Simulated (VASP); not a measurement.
# ZnO2 (R-3) in VASP: further runs

The runs below take ZnO2 through single point, with PBEsol.

Everything below comes from runs of VASP 6.6.1. Logs are shortened: lines on timing, memory, paths and dates and some standing lists are left out, and cuts for length are marked.

**1. The cell of the first run**

The structure is trigonal, space group R-3 (No. 148). Conventional cell: a = 6.581 Å, b = 6.581 Å, c = 9.669 Å, α = 90.00°, β = 90.00°, γ = 120.00°. Zn (site symmetry -1) has 6 O at 2.05 to 2.26 Å within 2.7 Å. Within 2.8 Å of Zn (site symmetry -3) lie 6 O at 2.13 Å. O (site symmetry 1) has 1 O at 1.45 Å within 1.9 Å. O (site symmetry 3) has 1 O at 1.69 Å and 3 Zn at 2.05 Å within 2.3 Å.

**2. Single point, PBEsol (10.07 Å³/atom)**

Contents of INCAR:

```
  PREC = Accurate
  ENCUT = 600
  EDIFF = 1E-6
  ISMEAR = 0
  SIGMA = 0.05
  LREAL = F
  LASPH = T
  NELM = 120
  ALGO = Normal
  ISIF = 2
  LWAVE = F
  LCHARG = F
  GGA = PS
  NBANDS = 60
  GGA_COMPAT = F
```

Contents of KPOINTS:

```
Automatic mesh
0
Gamma
  6 6 6
```

Contents of POSCAR:

```
ZnO2
1.0
    4.9631417443      0.3096146681      0.3096146681
    0.3096146681      4.9631417443      0.3096146681
    0.3096146681      0.3096146681      4.9631417443
Zn O
4 8
Direct
    0.0000000000      0.5000000000      0.5000000000
    0.5000000000      0.5000000000      0.0000000000
    0.5000000000      0.0000000000      0.5000000000
    0.0000000000      0.0000000000      0.0000000000
    0.4124604578      0.0875395422      0.9124604578
    0.0875395422      0.9124604578      0.4124604578
    0.9124604578      0.4124604578      0.0875395422
    0.5875395422      0.5875395422      0.5875395422
    0.4124604578      0.4124604578      0.4124604578
    0.0875395422      0.5875395422      0.9124604578
    0.9124604578      0.0875395422      0.5875395422
    0.5875395422      0.9124604578      0.0875395422
```

Potentials or basis: VASP PAW PBE potentials, release 64 (Zn, O).

Launch:

```console
cat potpaw_PBE.64/Zn/POTCAR potpaw_PBE.64/O/POTCAR > POTCAR
mpirun -np 1 vasp_std > vasp.out
```

OUTCAR:

```text
PREC = Accurate
   ENCUT = 600
   EDIFF = 1E-6
   ISMEAR = 0
   LREAL = F
   LASPH = T
   NELM = 120
   ISIF = 2
   GGA = PS

 ion  position               nearest neighbor table
   1  0.000  0.500  0.500-   8 2.05   9 2.05   6 2.13  11 2.13  10 2.26   7 2.26
   2  0.500  0.500  0.000-   8 2.05   9 2.05   7 2.13  10 2.13   5 2.26  12 2.26
   3  0.500  0.000  0.500-   8 2.05   9 2.05   5 2.13  12 2.13  11 2.26   6 2.26
   4  0.000  0.000  0.000-   5 2.13   6 2.13   7 2.13  10 2.13  11 2.13  12 2.13
   5  0.412  0.088  0.912-  12 1.45   4 2.13   3 2.13   2 2.26
   6  0.088  0.912  0.412-  11 1.45   4 2.13   1 2.13   3 2.26
   7  0.912  0.412  0.088-  10 1.45   4 2.13   2 2.13   1 2.26
   8  0.588  0.588  0.588-   9 1.69   2 2.05   3 2.05   1 2.05
   9  0.412  0.412  0.412-   8 1.69   2 2.05   3 2.05   1 2.05
  10  0.088  0.588  0.912-   7 1.45   4 2.13   2 2.13   1 2.26
  11  0.912  0.088  0.588-   6 1.45   4 2.13   1 2.13   3 2.26
  12  0.588  0.912  0.088-   5 1.45   4 2.13   3 2.13   2 2.26

  LATTYP: Found a trigonal (rhomboedric) cell.
 ALAT       =     4.9824189366
 COS(alpha) =     0.1276635746

  Lattice vectors:

 A1 = (   4.9631417443,   0.3096146681,   0.3096146681)
 A2 = (   0.3096146681,   4.9631417443,   0.3096146681)
 A3 = (   0.3096146681,   0.3096146681,   4.9631417443)

Analysis of symmetry for initial positions (statically):
=====================================================================
 Subroutine PRICEL returns:
 Original cell was already a primitive cell.

 Routine SETGRP: Setting up the symmetry group for a
 trigonal (rhombohedral) supercell.

 Subroutine GETGRP returns: Found  6 space group operations
 (whereof  6 operations were pure point group operations)
 out of a pool of 12 trial point group operations.

The static configuration has the point symmetry S_6 .

Analysis of symmetry for dynamics (positions and initial velocities):
=====================================================================
 Subroutine PRICEL returns:
 Original cell was already a primitive cell.

 Routine SETGRP: Setting up the symmetry group for a
 trigonal (rhombohedral) supercell.

 Subroutine GETGRP returns: Found  6 space group operations
 (whereof  6 operations were pure point group operations)
 out of a pool of 12 trial point group operations.

The dynamic configuration has the point symmetry S_6 .

 Subroutine INISYM returns: Found  6 space group operations
 (whereof  6 operations are pure point group operations),
 and found     1 'primitive' translations

----------------------------------------------------------------------------------------

                                     Primitive cell

  volume of cell :     120.8880

  direct lattice vectors                    reciprocal lattice vectors
     4.963141744  0.309614668  0.309614668     0.202972294 -0.011918472 -0.011918472
     0.309614668  4.963141744  0.309614668    -0.011918472  0.202972294 -0.011918472
     0.309614668  0.309614668  4.963141744    -0.011918472 -0.011918472  0.202972294

  length of vectors
     4.982418937  4.982418937  4.982418937     0.203670941  0.203670941  0.203670941

  position of ions in fractional coordinates (direct lattice)
     1.000000000  0.500000000  0.500000000
     0.500000000  0.500000000  1.000000000
     0.500000000  1.000000000  0.500000000
     0.000000000  0.000000000  0.000000000
     0.412460458  0.087539542  0.912460458
     0.087539542  0.912460458  0.412460458
     0.912460458  0.412460458  0.087539542
     0.587539542  0.587539542  0.587539542
     0.412460458  0.412460458  0.412460458
     0.087539542  0.587539542  0.912460458
     0.912460458  0.087539542  0.587539542
     0.587539542  0.912460458  0.087539542

  ion indices of the primitive-cell ions
   primitive index   ion index
                 1           1
                 2           2
                 3           3
                 4           4
                 5           5
                 6           6
                 7           7
                 8           8
                 9           9
                10          10
                11          11
                12          12

----------------------------------------------------------------------------------------

 KPOINTS: Automatic mesh

Automatic generation of k-mesh.
 Grid dimensions read from file:
 generate k-points for:    6    6    6

 Generating k-lattice:

  Cartesian coordinates                     Fractional coordinates (reciprocal lattice)
     0.033828716 -0.001986412 -0.001986412     0.166666667 -0.000000000  0.000000000
    -0.001986412  0.033828716 -0.001986412    -0.000000000  0.166666667  0.000000000
    -0.001986412 -0.001986412  0.033828716     0.000000000  0.000000000  0.166666667

  Length of vectors
     0.033945157  0.033945157  0.033945157

  Shift w.r.t. Gamma in fractional coordinates (k-lattice)
     0.000000000  0.000000000  0.000000000

 Subroutine IBZKPT returns following result:
 ===========================================

 Found     40 irreducible k-points:

 Following reciprocal coordinates:
            Coordinates               Weight
  0.000000  0.000000  0.000000      1.000000
  0.166667  0.000000  0.000000      6.000000
  0.333333  0.000000  0.000000      6.000000
  0.500000  0.000000  0.000000      3.000000
  0.166667  0.166667  0.000000      6.000000
  0.333333  0.166667  0.000000      6.000000
[... 16 lines left out ...]
  0.333333  0.333333  0.166667      6.000000
  0.500000  0.333333  0.166667      6.000000
 [... further k-points ...]
   k-points           NKPTS =     40   k-points in BZ     NKDIM =     40   number of bands    NBANDS=     60
   number of dos      NEDOS =    301   number of ions     NIONS =     12
   total plane-waves  NPLWV =  64000
   dimension x,y,z NGX =    40 NGY =   40 NGZ =   40
   dimension x,y,z NGXF=    80 NGYF=   80 NGZF=   80
   ions per type =               4   8
   NGX,Y,Z   is equivalent  to a cutoff of  13.35, 13.35, 13.35 a.u.
   NGXF,Y,Z  is equivalent  to a cutoff of  26.69, 26.69, 26.69 a.u.
 SYSTEM =  unknown system
   PREC   = accura    normal or accurate (medium, high low for compatibility)
   ISTART =      0    job   : 0-new  1-cont  2-samecut
   ICHARG =      2    charge: 1-file 2-atom 10-const
   ISPIN  =      1    spin polarized calculation?
   LNONCOLLINEAR =      F non collinear calculations
   LSORBIT =      F    spin-orbit coupling
   LASPH  =      T    aspherical Exc in radial PAW
   ENCUT  =  600.0 eV  44.10 Ry    6.64 a.u.   9.95  9.95  9.95*2*pi/ulx,y,z
   NELM   =    120;   NELMIN=  2; NELMDL= -5     # of ELM steps
   EDIFF  = 0.1E-05   stopping-criterion for ELM
   LREAL  =      F    real-space projection
   EDIFFG = 0.1E-04   stopping-criterion for IOM
   NSW    =      0    number of steps for IOM
   IBRION =     -1    ionic relax: 0-MD 1-quasi-New 2-CG
   NFREE  =      0    steps in history (QN), initial steepest desc. (CG)
   ISIF   =      2    stress and relaxation
   ISYM   =      2    0-nonsym 1-usesym 2-fastsym
   POTIM  = 0.5000    time-step for ionic-motion
   TEBEG  =    0.0;   TEEND  =   0.0 temperature during run
   PSTRESS=    0.0 pullay stress
   NELECT =      96.0000    total number of electrons
   NUPDOWN=      -1.0000    fix difference up-down
   EMIN   =  10.00;   EMAX   =-10.00  energy-range for DOS
   EFERMI =   0.00;   METHOD = LEGACY
   ISMEAR =     0;   SIGMA  =   0.05  broadening in eV -4-tet -1-fermi 0-gaus
   EFERMI_NEDOS =   21; number of points for ismear=-14 and -15
   IALGO  =     38    algorithm
   IMIX   =      4    mixing-type and parameters
     AMIX     =   0.40;   BMIX     =  1.00
     AMIX_MAG =   1.60;   BMIX_MAG =  1.00
  volume/ion in A,a.u.               =      10.07        67.98
  Fermi-wavevector in a.u.,A,eV,Ry     =   1.516017  2.864857 31.270388  2.298309
  Thomas-Fermi vector in A             =   2.625463
   LORBIT       =      0    0 simple, 1 ext, 2 COOP (PROOUT), +10 PAW based schemes
   GGA     = PS    functional components
   LHFCALC =     F    Hartree Fock is set to
   AEXX    =    0.0000 exact exchange contribution
   IVDW    =     0    specifies the selected vdW correction
   LEPSILON=     F    determine dielectric tensor
   LRPA    =     F    only Hartree local field effects (RPA)
 non-spin polarized calculation
 Gauss-broadening in eV      SIGMA  =   0.05
  energy-cutoff  :      600.00
  volume of cell :      120.89
 maximum number of plane-waves:      4058
   NGX = 19   NGY = 19   NGZ = 19

 number of electron      95.9999926 magnetization

 Free energy of the ion-electron system (eV)
  ---------------------------------------------------
  ext. energy  EPLUGINS =         0.00000000
  ---------------------------------------------------
  free energy    TOTEN  =       -55.81095340 eV

  energy without entropy =      -55.80782042  energy(sigma->0) =      -55.80938691

 E-fermi :   2.7886     XC(G=0): -11.7027

 val. band max:        2.7732207774   @ k =   0.5000   0.0000   0.0000
 cond. band min:       2.7913256860   @ k =   0.3333   0.3333   0.1667
 fundamental gap:      0.0181049086
 Fermi energy:         2.7886420570

 k-point     1 :       0.0000    0.0000    0.0000
  band No.  band energies     occupation
      1     -19.7813      2.00000
      2     -19.2231      2.00000
      3     -19.2231      2.00000
      4     -17.7703      2.00000
      5     -14.4426      2.00000
      6     -12.6983      2.00000
[... 52 lines left out ...]
     59      12.0530      0.00000
     60      13.0984      0.00000

 k-point     2 :       0.1667    0.0000    0.0000
  band No.  band energies     occupation
      1     -19.7422      2.00000
      2     -19.2508      2.00000
      3     -19.2189      2.00000
      4     -17.7721      2.00000
      5     -14.4636      2.00000
      6     -12.7021      2.00000
[... 52 lines left out ...]
     59      12.0856      0.00000
     60      12.4876      0.00000

 k-point     3 :       0.3333    0.0000    0.0000
  band No.  band energies     occupation
      1     -19.6411      2.00000
      2     -19.3296      2.00000
      3     -19.2107      2.00000
      4     -17.7754      2.00000
      5     -14.5057      2.00000
      6     -12.7055      2.00000
[... 1312 lines left out ...]
     59      10.8063      0.00000
     60      12.1142      0.00000

 k-point    24 :       0.5000    0.3333    0.1667
  band No.  band energies     occupation
      1     -19.5062      2.00000
      2     -19.3350      2.00000
      3     -19.2490      2.00000
      4     -17.7467      2.00000
      5     -14.6290      2.00000
      6     -12.7526      2.00000
[... 52 lines left out ...]
     59      10.9253      0.00000
     60      11.9777      0.00000

 [... further k-points ...]

------------------------ aborting loop because EDIFF is reached ----------------------------------------

  FORCE on cell =-STRESS in cart. coord.  units (eV):
  Direction    XX          YY          ZZ          XY          YZ          ZX
  --------------------------------------------------------------------------------------
  -------------------------------------------------------------------------------------
  Total       -3.6097448     -3.6097448     -3.6097448     -7.5444919     -7.5444919     -7.5444919
  in kB      -47.8414009    -47.8414009    -47.8414009    -99.9901881    -99.9901881    -99.9901881
  external PRESSURE =     -47.8414009 kB  Pullay stress =       0.0000000 kB

 VOLUME and BASIS-vectors are now :
 -----------------------------------------------------------------------------
  energy-cutoff  :      600.00
  volume of cell :      120.89
      direct lattice vectors                 reciprocal lattice vectors
     4.963141744  0.309614668  0.309614668     0.202972294 -0.011918472 -0.011918472
     0.309614668  4.963141744  0.309614668    -0.011918472  0.202972294 -0.011918472
     0.309614668  0.309614668  4.963141744    -0.011918472 -0.011918472  0.202972294

 POSITION                                       TOTAL-FORCE (eV/Angst)
 -----------------------------------------------------------------------------------
      0.30961      2.63638      2.63638         0.000000     -0.000000     -0.000000
      2.63638      2.63638      0.30961         0.000000     -0.000000     -0.000000
      2.63638      0.30961      2.63638         0.000000     -0.000000     -0.000000
      0.00000      0.00000      0.00000         0.000000     -0.000000     -0.000000
      2.35671      0.84469      4.68348        -0.471452      0.726861     -0.547891
      0.84469      4.68348      2.35671         0.726861     -0.547891     -0.471452
      4.68348      2.35671      0.84469        -0.547891     -0.471452      0.726861
      3.27986      3.27986      3.27986        -0.570582     -0.570582     -0.570582
      2.30251      2.30251      2.30251         0.570582      0.570582      0.570582
      0.89889      3.22566      4.73768         0.547891      0.471452     -0.726861
      4.73768      0.89889      3.22566        -0.726861      0.547891      0.471452
      3.22566      4.73768      0.89889         0.471452     -0.726861      0.547891
 -----------------------------------------------------------------------------------
    total drift:                                0.000000      0.000000     -0.000000

  FREE ENERGIE OF THE ION-ELECTRON SYSTEM (eV)
  ---------------------------------------------------
  free  energy   TOTEN  =       -55.8109534025 eV

  energy  without entropy=      -55.8078204180  energy(sigma->0) =      -55.80938691
```

It took 7.7 min on 1 thread of Oxide Virtual Turin-like, shared host; peak memory 0.36 GiB.

Results:

```
Free energy            : -55.8110 eV
Pressure               : -4.8 GPa
Largest force          : 1.025 eV/Å
Band gap on the k mesh : zero (bands 48 and 49 overlap by 0.22 eV)
```

Forces on the atoms (eV/Å):
```
Zn   0.000  0.000  0.000
Zn   0.000  0.000  0.000
Zn   0.000  0.000  0.000
Zn   0.000  0.000  0.000
O   -0.471  0.727 -0.548
O    0.727 -0.548 -0.471
O   -0.548 -0.471  0.727
O   -0.571 -0.571 -0.571
O    0.571  0.571  0.571
O    0.548  0.471 -0.727
O   -0.727  0.548  0.471
O    0.471 -0.727  0.548
```

Caveat: the cell stands under tension; semilocal functionals underestimate gaps, and a narrow one can read as zero; the PAW data sets were made with another functional, which shifts forces and pressure a little.

**3. Single point, PBEsol (10.23 Å³/atom)**

This run uses another cell than the first one, of 10.23 Å³/atom.

Contents of INCAR:

```
PREC = Accurate ; ENCUT = 600
EDIFF = 1E-6 ; ISMEAR = 0
SIGMA = 0.05 ; LREAL = F
LASPH = T ; NELM = 120
ALGO = Normal ; ISIF = 2
LWAVE = F ; LCHARG = F
GGA = PS ; NBANDS = 60
GGA_COMPAT = F
```

KPOINTS is that of step 2.

Changes to POSCAR since step 2:

```diff
@@ -2,5 +2,5 @@
 1.0
-    4.9631417443      0.3096146681      0.3096146681
-    0.3096146681      4.9631417443      0.3096146681
-    0.3096146681      0.3096146681      4.9631417443
+    4.9883042704      0.3111843769      0.3111843769
+    0.3111843769      4.9883042704      0.3111843769
+    0.3111843769      0.3111843769      4.9883042704
 Zn O
```

Potentials or basis: VASP PAW PBE potentials, release 64 (Zn, O).

Launch:

```console
cat potpaw_PBE.64/Zn/POTCAR potpaw_PBE.64/O/POTCAR > POTCAR
mpirun -np 1 vasp_std > vasp.out
```

It took 8.6 min on 1 thread of Oxide Virtual Turin-like, shared host; peak memory 0.37 GiB.

Results (log left out):

```
Free energy            : -55.7484 eV
Pressure               : -6.9 GPa
Largest force          : 0.955 eV/Å
Band gap on the k mesh : zero (bands 48 and 49 overlap by 0.22 eV)
```

Forces in eV/Å, atoms in the order of the input:
```
Zn   0.000  0.000  0.000
Zn   0.000  0.000  0.000
Zn   0.000  0.000  0.000
Zn   0.000  0.000  0.000
O   -0.386  0.623 -0.462
O    0.623 -0.462 -0.386
O   -0.462 -0.386  0.623
O   -0.551 -0.551 -0.551
O    0.551  0.551  0.551
O    0.462  0.386 -0.623
O   -0.623  0.462  0.386
O    0.386 -0.623  0.462
```

Stress tensor (GPa, compression positive):
```
-6.91 -9.70 -9.70
-9.70 -6.91 -9.70
-9.70 -9.70 -6.91
```

Levels at points of the mesh, in eV from the Fermi level:
```
           k point  band 44  band 45  band 46  band 47  band 48  band 49  band 50  band 51  band 52  band 53
(0.00, 0.00, 0.00)    -0.51    -0.51    -0.42     0.07     0.07     0.25     2.18     3.80     3.80     4.09
(0.50, 0.00, 0.00)    -1.47    -1.33    -1.04    -0.44    -0.01     0.10     2.60     3.13     3.92     4.87
(0.50, 0.50, 0.00)    -1.41    -1.27    -1.16    -1.03    -0.93     0.24     3.08     3.12     3.53     4.97
(0.50, 0.50, 0.50)    -1.83    -1.83    -1.59    -1.30    -1.30     0.63     3.42     4.21     4.21     5.53
```

Caveat: the cell stands under tension; semilocal functionals underestimate gaps, and a narrow one can read as zero; the PAW data sets were made with another functional, which shifts forces and pressure a little.

**4. Single point, PBEsol (10.38 Å³/atom)**

This run uses another cell than the first one, of 10.38 Å³/atom.

Contents of INCAR:

```
PREC = Accurate
ENCUT = 600
EDIFF = 1E-6
ISMEAR = 0
SIGMA = 0.05
LREAL = False
LASPH = True
NELM = 120
ALGO = Normal
ISIF = 2
LWAVE = False
LCHARG = False
GGA = PS
NBANDS = 60
GGA_COMPAT = False
```

Contents of KPOINTS:

```
regular mesh
0
Gamma
  6 6 6
```

Changes to POSCAR since step 3:

```diff
@@ -2,5 +2,5 @@
 1.0
-    4.9883042704      0.3111843769      0.3111843769
-    0.3111843769      4.9883042704      0.3111843769
-    0.3111843769      0.3111843769      4.9883042704
+    5.0132154708      0.3127384073      0.3127384073
+    0.3127384073      5.0132154708      0.3127384073
+    0.3127384073      0.3127384073      5.0132154708
 Zn O
```

Launch:

```console
cat potpaw_PBE.64/Zn/POTCAR potpaw_PBE.64/O/POTCAR > POTCAR
mpirun -np 1 vasp_std > vasp.out
```

Run time: 6.2 min. Hardware: 1 thread of Oxide Virtual Turin-like, shared host; peak memory 0.37 GiB.

The run converged. Its results:

| Property | Result |
| --- | --- |
| Free energy | -55.6629 eV |
| Pressure | -8.8 GPa |
| Largest force | 0.924 eV/Å |
| Band gap on the k mesh | zero (bands 48 and 49 overlap by 0.23 eV) |

Forces on the atoms (eV/Å):
```
Zn   0.000  0.000  0.000
Zn   0.000  0.000  0.000
Zn   0.000  0.000  0.000
Zn   0.000  0.000  0.000
O   -0.303  0.523 -0.380
O    0.523 -0.380 -0.303
O   -0.380 -0.303  0.523
O   -0.533 -0.533 -0.533
O    0.533  0.533  0.533
O    0.380  0.303 -0.523
O   -0.523  0.380  0.303
O    0.303 -0.523  0.380
```

Stress tensor (GPa, compression positive):
```
-8.79 -9.41 -9.41
-9.41 -8.79 -9.41
-9.41 -9.41 -8.79
```

Levels at points of the mesh, in eV from the Fermi level:
```
           k point  band 45  band 46  band 47  band 48  band 49  band 50  band 51  band 52
(0.00, 0.00, 0.00)    -0.50    -0.41     0.07     0.07     0.25     2.11     3.74     3.74
(0.50, 0.00, 0.00)    -1.30    -1.01    -0.43    -0.01     0.10     2.55     3.08     3.86
(0.50, 0.50, 0.00)    -1.24    -1.13    -1.01    -0.91     0.23     3.03     3.07     3.47
(0.50, 0.50, 0.50)    -1.77    -1.54    -1.26    -1.26     0.61     3.35     4.14     4.14
```

Caveat: the cell stands under tension; semilocal functionals underestimate gaps, and a narrow one can read as zero; the PAW data sets were made with another functional, which shifts forces and pressure a little.

(Part 1 of 2 ends here.)
